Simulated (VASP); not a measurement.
The system is Na.

```
Na
1.0
    -2.01113    2.01113    2.01113
     2.01113   -2.01113    2.01113
     2.01113    2.01113   -2.01113
Na
1
Direct
  0.00000 0.00000 0.00000
```

- Program: VASP 6.6.1
- Task: relaxation of cell and atoms
- Functional: PBE
- Potentials or basis: VASP PAW PBE potentials, release 64 (Na_pv)
- Cutoff: 500 eV
- k mesh: 13 × 13 × 13
- Occupations: fermi-dirac, width 0.08 eV
- Spin: no spin polarisation

At the start: pressure 1.2 GPa; volume 32.54 Å³/atom.

Task: Where does the relaxation end?

Result: Over 4 steps the energy falls by 14.7 meV/atom and the volume is 36.62 Å³/atom (+12.5 %); space group Im-3m (No. 229, to 0.1 Å) before and after.

Step by step:
```
step  energy change (eV)  largest force (eV/Å)  pressure (GPa)  volume (Å³)
   1              0.0000                0.0000            1.21        32.54
   2             -0.0075                0.0000            0.83        33.71
   3             -0.0144                0.0000            0.13        36.13
   4             -0.0147                0.0000            0.01        36.62
```

Final structure:
```
Na
1.0
    -2.09194    2.09194    2.09194
     2.09194   -2.09194    2.09194
     2.09194    2.09194   -2.09194
Na
1
Direct
  0.00000 0.00000 0.00000
```

The PBE cell relaxation behind this needed 60 s of wall time on one MPI rank of Intel Xeon 8259CL. The command was `mpirun -np 1 vasp_std > vasp.out`. The host was shared with other jobs.
